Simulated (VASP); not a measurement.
# Ta2W in VASP: further runs

Runs on Ta2W. Level: PBE. Tasks: single point.

Everything below comes from runs of VASP 6.6.1. Logs are shortened: lines on timing, memory, paths and dates and some standing lists are left out, and cuts for length are marked.

## Step 1: The cell of the first run

Symmetry: Fmmm, No. 69, orthorhombic system. Conventional cell: a = 3.250 Å, b = 4.675 Å, c = 13.774 Å, α = 90.00°, β = 90.00°, γ = 90.00°. Within 3.7 Å of Ta (site symmetry mm2) lie 4 W at 2.78 to 3.24 Å and 10 Ta at 2.85 to 3.34 Å. Within 3.7 Å of W (site symmetry mmm) lie 8 Ta at 2.78 to 3.24 Å and 6 W at 2.85 to 3.25 Å.

## Step 2: Single point, PBE

INCAR

```
ALGO = Normal ; EDIFF = 1E-6
ENCUT = 520 ; GGA = PE
ISIF = 2 ; ISMEAR = 0
LASPH = True ; LCHARG = False
LREAL = False ; LWAVE = False
NBANDS = 25 ; NELM = 60
PREC = Accurate ; SIGMA = 0.1
```

KPOINTS

```
k-points
0
Gamma
  6 6 6
```

POSCAR

```
Ta2W
1.0
    0.0000000000      2.3377311000      6.8871124000
    1.6250491000      0.0000000000      6.8871124000
    1.6250491000      2.3377311000      0.0000000000
Ta W
2 1
Direct
    0.1633750000      0.1633750000      0.8366250000
    0.8366250000      0.8366250000      0.1633750000
    0.5000000000      0.5000000000      0.5000000000
```

Potentials or basis: VASP PAW PBE potentials, release 64 (Ta_pv, W_sv).

Run with:

```
cat potpaw_PBE.64/Ta_pv/POTCAR potpaw_PBE.64/W_sv/POTCAR > POTCAR
mpirun -np 1 vasp_std > vasp.out
```

OUTCAR:

```text
EDIFF = 1E-6
   ENCUT = 520
   GGA = PE
   ISIF = 2
   ISMEAR = 0
   LASPH = True
   LREAL = False
   NELM = 60
   PREC = Accurate

 ion  position               nearest neighbor table
   1  0.163  0.163  0.837-   3 2.78   3 2.78   2 2.89   2 2.89   3 3.24   3 3.24   2 3.34   2 3.34

   2  0.837  0.837  0.163-   3 2.78   3 2.78   1 2.89   1 2.89   3 3.24   3 3.24   1 3.34   1 3.34

   3  0.500  0.500  0.500-   1 2.78   1 2.78   2 2.78   2 2.78   2 3.24   1 3.24   1 3.24   2 3.24

  LATTYP: Found a face centered orthorhombic cell.
 ALAT       =     3.2500982000
 B/A-ratio  =     1.4385602872
 C/A-ratio  =     4.2380949597

  Lattice vectors:

 A1 = (   0.0000000000,   2.3377311000,   6.8871124000)
 A2 = (   1.6250491000,   0.0000000000,   6.8871124000)
 A3 = (   1.6250491000,   2.3377311000,   0.0000000000)

Analysis of symmetry for initial positions (statically):
=====================================================================
 Subroutine PRICEL returns:
 Original cell was already a primitive cell.

 Routine SETGRP: Setting up the symmetry group for a
 face centered orthorhombic supercell.

 Subroutine GETGRP returns: Found  8 space group operations
 (whereof  8 operations were pure point group operations)
 out of a pool of  8 trial point group operations.

The static configuration has the point symmetry D_2h.

Analysis of symmetry for dynamics (positions and initial velocities):
=====================================================================
 Subroutine PRICEL returns:
 Original cell was already a primitive cell.

 Routine SETGRP: Setting up the symmetry group for a
 face centered orthorhombic supercell.

 Subroutine GETGRP returns: Found  8 space group operations
 (whereof  8 operations were pure point group operations)
 out of a pool of  8 trial point group operations.

The dynamic configuration has the point symmetry D_2h.

 Subroutine INISYM returns: Found  8 space group operations
 (whereof  8 operations are pure point group operations),
 and found     1 'primitive' translations

----------------------------------------------------------------------------------------

                                     Primitive cell

  volume of cell :      52.3273

  direct lattice vectors                    reciprocal lattice vectors
     0.000000000  2.337731100  6.887112400    -0.307683011  0.213882598  0.072599367
     1.625049100  0.000000000  6.887112400     0.307683011 -0.213882598  0.072599367
     1.625049100  2.337731100  0.000000000     0.307683011  0.213882598 -0.072599367

  length of vectors
     7.273053273  7.076235001  2.847063623     0.381687397  0.381687397  0.381687397

  position of ions in fractional coordinates (direct lattice)
     0.163375000  0.163375000  0.836625000
     0.836625000  0.836625000  0.163375000
     0.500000000  0.500000000  0.500000000

  ion indices of the primitive-cell ions
   primitive index   ion index
                 1           1
                 2           2
                 3           3

----------------------------------------------------------------------------------------

 KPOINTS: k-points

Automatic generation of k-mesh.
 Grid dimensions read from file:
 generate k-points for:    6    6    6

 Generating k-lattice:

  Cartesian coordinates                     Fractional coordinates (reciprocal lattice)
    -0.051280502  0.035647100  0.012099894     0.166666667  0.000000000 -0.000000000
     0.051280502 -0.035647100  0.012099894     0.000000000  0.166666667  0.000000000
     0.051280502  0.035647100 -0.012099894    -0.000000000  0.000000000  0.166666667

  Length of vectors
     0.063614566  0.063614566  0.063614566

  Shift w.r.t. Gamma in fractional coordinates (k-lattice)
     0.000000000  0.000000000  0.000000000

 Subroutine IBZKPT returns following result:
 ===========================================

 Found     46 irreducible k-points:

 Following reciprocal coordinates:
            Coordinates               Weight
  0.000000  0.000000  0.000000      1.000000
  0.166667  0.000000  0.000000      8.000000
  0.333333  0.000000  0.000000      8.000000
  0.500000  0.000000  0.000000      4.000000
  0.166667  0.166667  0.000000      2.000000
  0.333333  0.166667  0.000000      8.000000
[... 16 lines left out ...]
 -0.166667  0.166667  0.166667      8.000000
  0.500000  0.333333  0.166667      4.000000
 [... further k-points ...]
   k-points           NKPTS =     46   k-points in BZ     NKDIM =     46   number of bands    NBANDS=     25
   number of dos      NEDOS =    301   number of ions     NIONS =      3
   total plane-waves  NPLWV =  69984
   dimension x,y,z NGX =    54 NGY =   54 NGZ =   24
   dimension x,y,z NGXF=   108 NGYF=  108 NGZF=   48
   ions per type =               2   1
   NGX,Y,Z   is equivalent  to a cutoff of  12.34, 12.69, 14.01 a.u.
   NGXF,Y,Z  is equivalent  to a cutoff of  24.69, 25.37, 28.03 a.u.
 SYSTEM =  unknown system
   PREC   = accura    normal or accurate (medium, high low for compatibility)
   ISTART =      0    job   : 0-new  1-cont  2-samecut
   ICHARG =      2    charge: 1-file 2-atom 10-const
   ISPIN  =      1    spin polarized calculation?
   LNONCOLLINEAR =      F non collinear calculations
   LSORBIT =      F    spin-orbit coupling
   LASPH  =      T    aspherical Exc in radial PAW
   ENCUT  =  520.0 eV  38.22 Ry    6.18 a.u.  13.52 13.16  5.29*2*pi/ulx,y,z
   NELM   =     60;   NELMIN=  2; NELMDL= -5     # of ELM steps
   EDIFF  = 0.1E-05   stopping-criterion for ELM
   LREAL  =      F    real-space projection
   EDIFFG = 0.1E-04   stopping-criterion for IOM
   NSW    =      0    number of steps for IOM
   IBRION =     -1    ionic relax: 0-MD 1-quasi-New 2-CG
   NFREE  =      0    steps in history (QN), initial steepest desc. (CG)
   ISIF   =      2    stress and relaxation
   ISYM   =      2    0-nonsym 1-usesym 2-fastsym
   POTIM  = 0.5000    time-step for ionic-motion
   TEBEG  =    0.0;   TEEND  =   0.0 temperature during run
   PSTRESS=    0.0 pullay stress
   NELECT =      36.0000    total number of electrons
   NUPDOWN=      -1.0000    fix difference up-down
   EMIN   =  10.00;   EMAX   =-10.00  energy-range for DOS
   EFERMI =   0.00;   METHOD = LEGACY
   ISMEAR =     0;   SIGMA  =   0.10  broadening in eV -4-tet -1-fermi 0-gaus
   EFERMI_NEDOS =   21; number of points for ismear=-14 and -15
   IALGO  =     38    algorithm
   IMIX   =      4    mixing-type and parameters
     AMIX     =   0.40;   BMIX     =  1.00
     AMIX_MAG =   1.60;   BMIX_MAG =  1.00
  volume/ion in A,a.u.               =      17.44       117.71
  Fermi-wavevector in a.u.,A,eV,Ry     =   1.445217  2.731063 28.417821  2.088651
  Thomas-Fermi vector in A             =   2.563423
   LORBIT       =      0    0 simple, 1 ext, 2 COOP (PROOUT), +10 PAW based schemes
   GGA     = PE    functional components
   LHFCALC =     F    Hartree Fock is set to
   AEXX    =    0.0000 exact exchange contribution
   IVDW    =     0    specifies the selected vdW correction
   LEPSILON=     F    determine dielectric tensor
   LRPA    =     F    only Hartree local field effects (RPA)
 non-spin polarized calculation
 Gauss-broadening in eV      SIGMA  =   0.10
  energy-cutoff  :      520.00
  volume of cell :       52.33
 maximum number of plane-waves:      1430
   NGX = 27   NGY = 27   NGZ = 11

 number of electron      35.9999999 magnetization

 Free energy of the ion-electron system (eV)
  ---------------------------------------------------
  ext. energy  EPLUGINS =         0.00000000
  ---------------------------------------------------
  free energy    TOTEN  =       -36.65737442 eV

  energy without entropy =      -36.63693947  energy(sigma->0) =      -36.64715694

 E-fermi :   6.9163     XC(G=0): -12.8881

 val. band max:        6.9069804644   @ k =  -0.3333   0.1667   0.1667
 cond. band min:       6.9264217116   @ k =  -0.1667   0.0000   0.1667
 fundamental gap:      0.0194412472
 Fermi energy:         6.9162587350

 k-point     1 :       0.0000    0.0000    0.0000
  band No.  band energies     occupation
      1     -66.3879      2.00000
      2     -30.6767      2.00000
      3     -30.3409      2.00000
      4     -30.1698      2.00000
      5     -26.9892      2.00000
      6     -26.3735      2.00000
[... 17 lines left out ...]
     24      10.8462      0.00000
     25      11.3096      0.00000

 k-point     2 :       0.1667    0.0000    0.0000
  band No.  band energies     occupation
      1     -66.3775      2.00000
      2     -30.6530      2.00000
      3     -30.4639      2.00000
      4     -30.2320      2.00000
      5     -26.9260      2.00000
      6     -26.5433      2.00000
[... 17 lines left out ...]
     24      10.8601      0.00000
     25      11.2911      0.00000

 k-point     3 :       0.3333    0.0000    0.0000
  band No.  band energies     occupation
      1     -66.3566      2.00000
      2     -30.7784      2.00000
      3     -30.6051      2.00000
      4     -30.2730      2.00000
      5     -26.9565      2.00000
      6     -26.9259      2.00000
[... 17 lines left out ...]
     24      11.2954      0.00000
     25      11.6596      0.00000

 k-point     4 :       0.5000    0.0000    0.0000
  band No.  band energies     occupation
      1     -66.3461      2.00000
      2     -30.9374      2.00000
      3     -30.5808      2.00000
      4     -30.2854      2.00000
      5     -27.1450      2.00000
      6     -27.1112      2.00000
[... 17 lines left out ...]
     24      11.9946      0.00000
     25      12.1320      0.00000
[... 477 lines left out ...]
 k-point    22 :      -0.3333    0.1667    0.1667
  band No.  band energies     occupation
      1     -66.3386      2.00000
      2     -30.8992      2.00000
      3     -30.5662      2.00000
      4     -30.4231      2.00000
      5     -27.0856      2.00000
      6     -27.0702      2.00000
[... 17 lines left out ...]
     24      12.0570      0.00000
     25      12.2838      0.00000

 k-point    23 :      -0.1667    0.1667    0.1667
  band No.  band energies     occupation
      1     -66.3461      2.00000
      2     -30.7892      2.00000
      3     -30.5800      2.00000
      4     -30.4442      2.00000
      5     -26.9653      2.00000
      6     -26.9349      2.00000
[... 17 lines left out ...]
     24      11.3793      0.00000
     25      12.0356      0.00000

 k-point    24 :       0.5000    0.3333    0.1667
  band No.  band energies     occupation
      1     -66.3700      2.00000
      2     -30.6415      2.00000
      3     -30.4202      2.00000
      4     -30.3732      2.00000
      5     -26.8831      2.00000
      6     -26.4630      2.00000
[... 17 lines left out ...]
     24       9.2547      0.00000
     25      11.2528      0.00000

 [... further k-points ...]

------------------------ aborting loop because EDIFF is reached ----------------------------------------

  FORCE on cell =-STRESS in cart. coord.  units (eV):
  Direction    XX          YY          ZZ          XY          YZ          ZX
  --------------------------------------------------------------------------------------
  -------------------------------------------------------------------------------------
  Total       -0.0224928      0.4817669      0.3249375      0.0000000      0.0000000      0.0000000
  in kB       -0.6886947     14.7509277      9.9490647      0.0000000      0.0000000      0.0000000
  external PRESSURE =       8.0037659 kB  Pullay stress =       0.0000000 kB

 VOLUME and BASIS-vectors are now :
 -----------------------------------------------------------------------------
  energy-cutoff  :      520.00
  volume of cell :       52.33
      direct lattice vectors                 reciprocal lattice vectors
     0.000000000  2.337731100  6.887112400    -0.307683011  0.213882598  0.072599367
     1.625049100  0.000000000  6.887112400     0.307683011 -0.213882598  0.072599367
     1.625049100  2.337731100  0.000000000     0.307683011  0.213882598 -0.072599367

 POSITION                                       TOTAL-FORCE (eV/Angst)
 -----------------------------------------------------------------------------------
      1.62505      2.33773      2.25036         0.000000     -0.000000     -0.139768
      1.62505      2.33773     11.52386         0.000000     -0.000000      0.139768
      1.62505      2.33773      6.88711         0.000000      0.000000      0.000000
 -----------------------------------------------------------------------------------
    total drift:                                0.000000      0.000000      0.000000

  FREE ENERGIE OF THE ION-ELECTRON SYSTEM (eV)
  ---------------------------------------------------
  free  energy   TOTEN  =       -36.6573744156 eV

  energy  without entropy=      -36.6369394687  energy(sigma->0) =      -36.64715694
```

It took 90 s on 1 thread of AMD EPYC 9R45 (Zen 5), shared host; peak memory 0.24 GiB.

What came out:

| Item | Value |
| --- | --- |
| Free energy | -36.6574 eV |
| Pressure | 0.8 GPa |
| Largest force | 0.140 eV/Å |
| Band gap on the k mesh | zero (bands 18 and 19 overlap by 2.96 eV) |

Forces in eV/Å, atoms in the order of the input:
```
Ta   0.000  0.000 -0.140
Ta   0.000  0.000  0.140
W    0.000  0.000  0.000
```

Levels at points of the mesh, in eV from the Fermi level:
| k point | band 14 | band 15 | band 16 | band 17 | band 18 | band 19 | band 20 | band 21 | band 22 | band 23 |
| --- | --- | --- | --- | --- | --- | --- | --- | --- | --- | --- |
| (0.00, 0.00, 0.00) | -1.70 | -0.87 | -0.44 | 0.15 | 0.23 | 0.28 | 0.67 | 2.72 | 2.96 | 3.63 |
| (0.50, 0.00, 0.00) | -2.04 | -1.68 | -1.43 | -0.24 | -0.14 | 1.61 | 2.67 | 3.37 | 3.75 | 4.34 |
| (0.50, 0.50, 0.00) | -1.90 | -0.17 | -0.04 | 0.11 | 0.22 | 0.87 | 1.71 | 2.14 | 2.18 | 2.94 |
| (0.50, 0.00, 0.50) | -3.18 | -2.97 | -1.92 | 1.39 | 2.49 | 2.85 | 2.97 | 3.16 | 3.69 | 4.69 |
| (0.00, 0.50, 0.50) | -3.43 | -1.08 | -0.88 | -0.78 | -0.09 | 1.61 | 1.94 | 5.51 | 6.47 | 6.73 |

Caveat: the k points lie up to 0.40 Å⁻¹ apart, too coarse for converged energies and pressures of a metal; spin-orbit coupling is left out, which moves the levels of the heavy elements.

[end of part 1 of 2]
